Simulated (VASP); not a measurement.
# Co (P6_3/mmc) in VASP: further runs, part 2 of 2

VASP 6.6.1. The steps go on from the part before.

### Step 3. Single point, PBE (volume scaled by 0.8)

Contents of INCAR:

```
SYSTEM = Co
PREC = Accurate ; ENCUT = 520
EDIFF = 1E-6 ; ISMEAR = -1
SIGMA = 0.08 ; LREAL = .FALSE.
LASPH = .TRUE. ; NELM = 60
ALGO = Normal ; ISIF = 2
LWAVE = .FALSE. ; LCHARG = .FALSE.
GGA = PE ; NBANDS = 16
```

Contents of KPOINTS:

```
Automatic mesh
0
G
  15 15 8
  0 0 0
```

Contents of POSCAR:

```
Co
1.0
    2.3276639683      0.0000000000      0.0000000000
   -1.1638319841      2.0158161280      0.0000000000
    0.0000000000      0.0000000000      3.7781604788
Co
2
Direct
    0.3333333333      0.6666666667      0.2500000000
    0.6666666667      0.3333333333      0.7500000000
```

Potentials or basis: VASP PAW PBE potentials, release 64 (Co).

Started as:

```sh
$ cat potpaw_PBE.64/Co/POTCAR > POTCAR
$ mpirun -np 1 vasp_std > vasp.out
```

Wall time 26 s (1 thread of Intel Xeon 6975P-C, shared host); peak memory 0.15 GiB.

Results (log left out):

| Item | Value |
| --- | --- |
| Free energy | -13.2748 eV |
| Pressure | 54.2 GPa |
| Band gap on the k mesh | zero (band 9 reaches 13.99 eV, above the bottom of band 10 at 12.05 eV) |

Stress tensor (GPa, compression positive):
```
55.04  0.00  0.00
 0.00 55.04  0.00
 0.00  0.00 52.51
```

Levels at points of the mesh, in eV from the Fermi level:
| k point | band 5 | band 6 | band 7 | band 8 | band 9 | band 10 | band 11 | band 12 | band 13 | band 14 |
| --- | --- | --- | --- | --- | --- | --- | --- | --- | --- | --- |
| (0.00, 0.00, 0.00) | -2.38 | -1.93 | -1.93 | -1.40 | -1.40 | -0.30 | 0.13 | 0.13 | 8.62 | 23.53 |
| (0.00, 0.00, 0.50) | -2.46 | -2.46 | -2.46 | -2.46 | -0.30 | -0.30 | -0.30 | -0.30 | 17.48 | 17.48 |

Caveat: the run has no spin polarisation. Spin polarisation is off, so any magnetic state and its effect on volume and gap are missing.

### Step 4. Single point, PBE (volume scaled by 0.86)

Contents of INCAR:

```
ALGO = Normal
EDIFF = 1E-7
ENCUT = 520
GGA = PE
ISIF = 2
ISMEAR = -1
LASPH = True
LCHARG = False
LREAL = False
LWAVE = False
NBANDS = 16
NELM = 80
PREC = Accurate
SIGMA = 0.08
```

Contents of KPOINTS:

```
k-points
0
Gamma
  15 15 8
```

Contents of POSCAR:

```
Co
1.0
    2.3844585205      0.0000000000      0.0000000000
   -1.1922292602      2.0650016530      0.0000000000
    0.0000000000      0.0000000000      3.8703468663
Co
2
Direct
    0.3333333333      0.6666666667      0.2500000000
    0.6666666667      0.3333333333      0.7500000000
```

Started as:

```sh
$ cat potpaw_PBE.64/Co/POTCAR > POTCAR
$ mpirun -np 1 vasp_std > vasp.out
```

It took 30 s on 1 thread of Intel Xeon 6975P-C, shared host; peak memory 0.15 GiB.

Results (log left out):

- Free energy: -13.5903 eV
- Pressure: 23.8 GPa
- Band gap on the k mesh: zero (band 9 reaches 12.64 eV, above the bottom of band 10 at 10.91 eV)

Stress tensor (GPa, compression positive):
```
24.61  0.00  0.00
 0.00 24.61  0.00
 0.00  0.00 22.23
```

Levels at points of the mesh, in eV from the Fermi level:
```tsv
k point	band 5	band 6	band 7	band 8	band 9	band 10	band 11	band 12	band 13	band 14
(0.00, 0.00, 0.00)	-2.13	-1.72	-1.72	-1.26	-1.26	-0.22	0.12	0.12	7.93	22.99
(0.00, 0.00, 0.50)	-2.21	-2.21	-2.21	-2.21	-0.27	-0.27	-0.27	-0.27	16.63	16.63
```

Caveat: the run has no spin polarisation.

### Step 5. Single point, PBE (volume scaled by 0.92)

Contents of INCAR:

```
SYSTEM = Co
PREC     = Accurate       ! precision mode
ENCUT    = 520            ! plane-wave cutoff, eV
EDIFF    = 1E-6           ! SCF threshold, eV
ISMEAR   = -1             ! smearing method
SIGMA    = 0.08           ! smearing width, eV
LREAL    = .False.        ! projectors in reciprocal space
LASPH    = .True.         ! aspherical terms in the spheres
NELM     = 80             ! most SCF steps
ALGO     = Normal         ! electronic algorithm
ISIF     = 2              ! what is computed and relaxed
LWAVE    = .False.        ! write WAVECAR
LCHARG   = .False.        ! write CHGCAR
GGA      = PE             ! functional
NBANDS   = 16             ! bands
```

Contents of KPOINTS:

```
regular mesh
0
Gamma
  15 15 8
  0 0 0
```

Contents of POSCAR:

```
Co
1.0
    2.4386692229      0.0000000000      0.0000000000
   -1.2193346114      2.1119494984      0.0000000000
    0.0000000000      0.0000000000      3.9583392638
Co
2
Direct
    0.3333333333      0.6666666667      0.2500000000
    0.6666666667      0.3333333333      0.7500000000
```

Started as:

```sh
$ cat potpaw_PBE.64/Co/POTCAR > POTCAR
$ mpirun -np 1 vasp_std > vasp.out
```

Wall time 21 s (1 thread of Intel Xeon 6975P-C, shared host); peak memory 0.15 GiB.

Results (log left out):

```yaml
Free_energy: -13.6962 eV
Pressure: 3.3 GPa
Band_gap_on_the_k_mesh: zero (band 9 reaches 11.48 eV, above the bottom of band 10 at 9.92 eV)
```

Stress tensor (GPa, compression positive):
```
4.06 0.00 0.00
0.00 4.06 0.00
0.00 0.00 1.82
```

Levels at points of the mesh, in eV from the Fermi level:
| k point | band 6 | band 7 | band 8 | band 9 | band 10 | band 11 | band 12 | band 13 |
| --- | --- | --- | --- | --- | --- | --- | --- | --- |
| (0.00, 0.00, 0.00) | -1.56 | -1.56 | -1.13 | -1.13 | -0.13 | 0.11 | 0.11 | 7.34 |
| (0.00, 0.00, 0.50) | -1.99 | -1.99 | -1.99 | -0.24 | -0.24 | -0.24 | -0.24 | 15.87 |

Caveat: the run has no spin polarisation. Spin polarisation is off, so any magnetic state and its effect on volume and gap are missing.

### Step 6. Single point, PBE (volume scaled by 0.96)

Contents of INCAR:

```
SYSTEM = Co
  PREC = Accurate
  ENCUT = 520
  EDIFF = 1E-6
  ISMEAR = -1
  SIGMA = 0.08
  LREAL = .False.
  LASPH = .True.
  NELM = 60
  ALGO = Normal
  ISIF = 2
  LWAVE = .False.
  LCHARG = .False.
  GGA = PE
  NBANDS = 16
```

KPOINTS is that of step 5.

Contents of POSCAR:

```
Co
1.0
    2.4735120621      0.0000000000      0.0000000000
   -1.2367560310      2.1421242823      0.0000000000
    0.0000000000      0.0000000000      4.0148946085
Co
2
Direct
    0.3333333333      0.6666666667      0.2500000000
    0.6666666667      0.3333333333      0.7500000000
```

Potentials or basis: VASP PAW PBE potentials, release 64 (Co).

Started as:

```sh
$ cat potpaw_PBE.64/Co/POTCAR > POTCAR
$ mpirun -np 1 vasp_std > vasp.out
```

OUTCAR:

```text
SYSTEM = Co
   PREC = Accurate
   ENCUT = 520
   EDIFF = 1E-6
   ISMEAR = -1
   LREAL = .False.
   LASPH = .True.
   NELM = 60
   ISIF = 2
   GGA = PE

 ion  position               nearest neighbor table
   1  0.333  0.667  0.250-   2 2.46   2 2.46   2 2.46   2 2.46   2 2.46   2 2.46
   2  0.667  0.333  0.750-   1 2.46   1 2.46   1 2.46   1 2.46   1 2.46   1 2.46

  LATTYP: Found a hexagonal cell.
 ALAT       =     2.4735120621
 C/A-ratio  =     1.6231554598

  Lattice vectors:

 A1 = (   2.4735120621,   0.0000000000,   0.0000000000)
 A2 = (  -1.2367560310,   2.1421242823,   0.0000000000)
 A3 = (   0.0000000000,   0.0000000000,   4.0148946085)

Analysis of symmetry for initial positions (statically):
=====================================================================
 Subroutine PRICEL returns:
 Original cell was already a primitive cell.

 Routine SETGRP: Setting up the symmetry group for a
 hexagonal supercell.

 Subroutine GETGRP returns: Found 24 space group operations
[... 159 lines left out ...]
  ---------------------------------------------------
  ext. energy  EPLUGINS =         0.00000000
  ---------------------------------------------------
  free energy    TOTEN  =       -13.68363662 eV

  energy without entropy =      -13.56237594  energy(sigma->0) =      -13.62300628

 E-fermi :  10.4480     XC(G=0): -13.5383

 val. band max:       10.4457670538   @ k =   0.2667   0.1333   0.1250
 cond. band min:      10.4487747537   @ k =   0.2667   0.0667   0.3750
 fundamental gap:      0.0030076999
 Fermi energy:        10.4479577967

 k-point     1 :       0.0000    0.0000    0.0000
  band No.  band energies     occupation
      1       1.5029      2.00000
      2       5.7361      2.00000
      3       8.5891      2.00000
      4       8.6487      2.00000
      5       8.6487      2.00000
      6       8.9890      2.00000
[... 433 lines left out ...]
      3       6.7557      2.00000
      4       7.6697      2.00000
      5       8.3029      2.00000
      6       8.5033      2.00000
[... 8 lines left out ...]
     15      22.1841      0.00000
     16      24.1497      0.00000

 [... further k-points ...]
[... 5 lines left out ...]
  --------------------------------------------------------------------------------------
  -------------------------------------------------------------------------------------
  Total       -0.8146779     -0.8146779     -1.1020241     -0.0000000      0.0000000      0.0000000
  in kB      -61.3569398    -61.3569398    -82.9982273     -0.0000000      0.0000000      0.0000000
  external PRESSURE =     -68.5707023 kB  Pullay stress =       0.0000000 kB

 VOLUME and BASIS-vectors are now :
 -----------------------------------------------------------------------------
  energy-cutoff  :      520.00
  volume of cell :       21.27
      direct lattice vectors                 reciprocal lattice vectors
     2.473512062  0.000000000  0.000000000     0.404283454  0.233413161  0.000000000
    -1.236756031  2.142124282  0.000000000     0.000000000  0.466826322  0.000000000
     0.000000000  0.000000000  4.014894608     0.000000000  0.000000000  0.249072541

 POSITION                                       TOTAL-FORCE (eV/Angst)
 -----------------------------------------------------------------------------------
     -0.00000      1.42808      1.00372         0.000000      0.000000      0.000000
      1.23676      0.71404      3.01117        -0.000000      0.000000      0.000000
 -----------------------------------------------------------------------------------
    total drift:                                0.000000     -0.000000     -0.000000

  FREE ENERGIE OF THE ION-ELECTRON SYSTEM (eV)
  ---------------------------------------------------
  free  energy   TOTEN  =       -13.6836366247 eV

  energy  without entropy=      -13.5623759421  energy(sigma->0) =      -13.62300628
```

stdout:

```text
POSCAR found type information on POSCAR Co
 POSCAR found :  1 types and       2 ions
 scaLAPACK will be used
 LDA part: xc-table for (Slater+PW92), standard interpolation
 POSCAR, INCAR and KPOINTS ok, starting setup
 FFT: planning ... GRIDC
 FFT: planning ... GRID_SOFT
 FFT: planning ... GRID
 WAVECAR not read
 entering main loop
```

Run time: 24 s. Hardware: 1 thread of Intel Xeon 6975P-C, shared host; peak memory 0.15 GiB.

Results:

```
Free energy            : -13.6836 eV
Pressure               : -6.9 GPa
Band gap on the k mesh : zero (band 9 reaches 10.79 eV, above the bottom of band 10 at 9.33 eV)
```

Caveat: the run has no spin polarisation. Spin polarisation is off, so any magnetic state and its effect on volume and gap are missing.

### Step 7. The runs side by side

```csv
cell,gap on the mesh (eV),pressure (GPa)
"a = 2.268, b = 2.268, c = 3.681 Å, angles 90.0, 90.0, 120.0°, 2 atoms",none,98.7
"a = 2.328, b = 2.328, c = 3.778 Å, angles 90.0, 90.0, 120.0°, 2 atoms",none,54.2
"a = 2.384, b = 2.384, c = 3.870 Å, angles 90.0, 90.0, 120.0°, 2 atoms",none,23.8
"a = 2.439, b = 2.439, c = 3.958 Å, angles 90.0, 90.0, 120.0°, 2 atoms",none,3.3
"a = 2.474, b = 2.474, c = 4.015 Å, angles 90.0, 90.0, 120.0°, 2 atoms",none,-6.9
```

Alike in all rows: task single point; level PBE; potentials or basis VASP PAW PBE potentials, release 64 (Co); no spin polarisation; k mesh 15 × 15 × 8; cutoff (eV) 520; smearing fermi-dirac 0.08 eV.

Caveats: the run has no spin polarisation.

Total energies depend on the potentials used, so only differences within one code and one set of settings carry meaning.
